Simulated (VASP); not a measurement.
Runs of VASP 6.6.1 on Si. The structure is that of space group Fd-3m (No. 227), or close to it. The cells are those of the table. 

```csv
cell,k mesh,gap on the mesh (eV),pressure (GPa)
"a = 3.868 Å, angles 60.0°, 2 atoms",10 × 10 × 10,0.62,-0.1
"a = 3.981 Å, angles 60.0°, 2 atoms",10 × 10 × 10,(b),-6.4
"a = 3.868 Å, angles 60.0°, 2 atoms",8 × 8 × 8,(a),-0.1
"a = 3.748 Å, angles 60.0°, 2 atoms",10 × 10 × 10,0.45,10.1
```

Alike in all rows: task single point; level PBE; potentials or basis VASP PAW PBE potentials, release 64 (Si); no spin polarisation; cutoff (eV) 500; smearing gaussian 0.02 eV.

Fill in the values left out.

(a) 0.65; (b) 0.75.

Caveats: the cell stands under tension (at least some runs); the cell stands under pressure (at least some runs).

A k mesh can miss the band edges.

Time and hardware: 4 timed runs behind this (PBE single point; inputs of 2 atoms) took 5.5 to 25 s of wall time each, on one MPI rank of Intel Xeon 8481C. Launch command: `mpirun -np 1 vasp_std > vasp.out`. The hosts were shared with other jobs.
